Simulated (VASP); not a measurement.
**LiB18N18 (a cell with a defect): single point with PBE0**

System: LiB18N18 (a cell with a defect).

```
B N Li
1.0
     7.46503    0.00000    0.00000
    -3.73252    6.46491    0.00000
     0.00000    0.00000    6.49548
B N Li
18 18 1
Direct
  0.11139 0.22192 0.23881
  0.22266 0.11123 0.76253
  0.11139 0.55565 0.23866
  0.22157 0.44381 0.75157
  0.11248 0.88933 0.24964
  0.22266 0.77750 0.76254
  0.44399 0.22084 0.24971
  0.55640 0.11123 0.76251
  0.44181 0.55399 0.23271
  0.55474 0.44165 0.76857
  0.44399 0.88932 0.24961
  0.55474 0.77917 0.76848
  0.77766 0.22192 0.23876
  0.89007 0.11231 0.75144
  0.77932 0.55400 0.23270
  0.89007 0.44382 0.75152
  0.77932 0.89149 0.23275
  0.89223 0.77915 0.76840
  0.11173 0.22216 0.75048
  0.22233 0.11100 0.25080
  0.11173 0.55563 0.75056
  0.22186 0.44402 0.23377
  0.11219 0.88913 0.76746
  0.22233 0.77752 0.25059
  0.44476 0.22169 0.76761
  0.55580 0.11099 0.25073
  0.44603 0.55605 0.75712
  0.55622 0.44529 0.24419
  0.44475 0.88914 0.76750
  0.55621 0.77710 0.24411
  0.77825 0.22216 0.75045
  0.88930 0.11145 0.23384
  0.77783 0.55604 0.75703
  0.88930 0.44402 0.23371
  0.77783 0.88786 0.75694
  0.88803 0.77710 0.24413
  0.66683 0.66638 0.50060
```

```json
{
 "Program": "VASP 6.6.1",
 "Task": "single point",
 "Functional": "PBE0",
 "Potentials or basis": "VASP PAW PBE potentials, release 64 (B, N, Li_sv)",
 "Cutoff": "650 eV",
 "k mesh": "1 × 1 × 1",
 "Occupations": "fermi-dirac, width 0.01 eV",
 "Spin": "no spin polarisation",
 "Dipole correction": "no",
 "Grid for exact exchange (PRECFOCK)": "Fast",
 "Charge": "1",
 "Further INCAR settings": "LREAL = Auto; ALGO = Normal; EDIFF = 1e-06; NBANDS = 98; NELECT = 146.0",
 "Share of exact exchange": "0.25"
}
```

```yaml
Largest_force: 0.047 eV/Å
```

Forces in eV/Å, atoms in the order of the input:
```
B    0.003 -0.002  0.001
B   -0.004  0.000 -0.002
B    0.000  0.002  0.003
B   -0.024 -0.015  0.011
B    0.023  0.014 -0.009
B   -0.001 -0.002 -0.003
B   -0.001 -0.029 -0.010
B    0.001  0.001 -0.001
B   -0.033 -0.020 -0.008
B    0.001 -0.040  0.009
B   -0.025  0.014 -0.009
B   -0.033  0.017  0.010
B   -0.001 -0.001  0.003
B    0.001  0.026  0.012
B    0.035 -0.019 -0.010
B    0.025 -0.016  0.012
B    0.002  0.039 -0.009
B    0.030  0.021  0.009
N    0.000  0.003  0.019
N    0.004  0.001 -0.020
N    0.000 -0.003  0.016
N    0.025  0.016  0.002
N   -0.022 -0.015 -0.004
N    0.000  0.002 -0.018
N    0.000  0.029 -0.006
N   -0.001 -0.002 -0.019
N    0.032  0.020 -0.020
N    0.000  0.040  0.020
N    0.026 -0.014 -0.003
N    0.034 -0.019  0.021
N   -0.001  0.001  0.018
N   -0.001 -0.028  0.003
N   -0.036  0.021 -0.022
N   -0.025  0.015  0.004
N   -0.001 -0.040 -0.019
N   -0.035 -0.022  0.020
Li   0.001  0.004  0.000
```

Levels at points of the mesh, in eV from the Fermi level:
```
           k point  band 69  band 70  band 71  band 72  band 73  band 74  band 75  band 76  band 77  band 78
(0.00, 0.00, 0.00)    -1.60    -0.34    -0.34    -0.28    -0.27     7.04     7.04     7.08     7.08     7.32
```

Wall time 3.4 min on 1 thread of Intel(R) Xeon(R) Processor (Emerald Rapids), with other jobs on the host, peak memory 0.54 GiB.

Caveat: the k points lie up to 0.97 Å⁻¹ apart, too coarse for converged energies, forces and pressures; the cell carries a net charge on a neutralising background, which shifts energy and pressure; the cell is charged against a uniform background, so pressure and absolute levels hang on convention; the PAW data sets were made with another functional, which shifts forces and pressure a little.
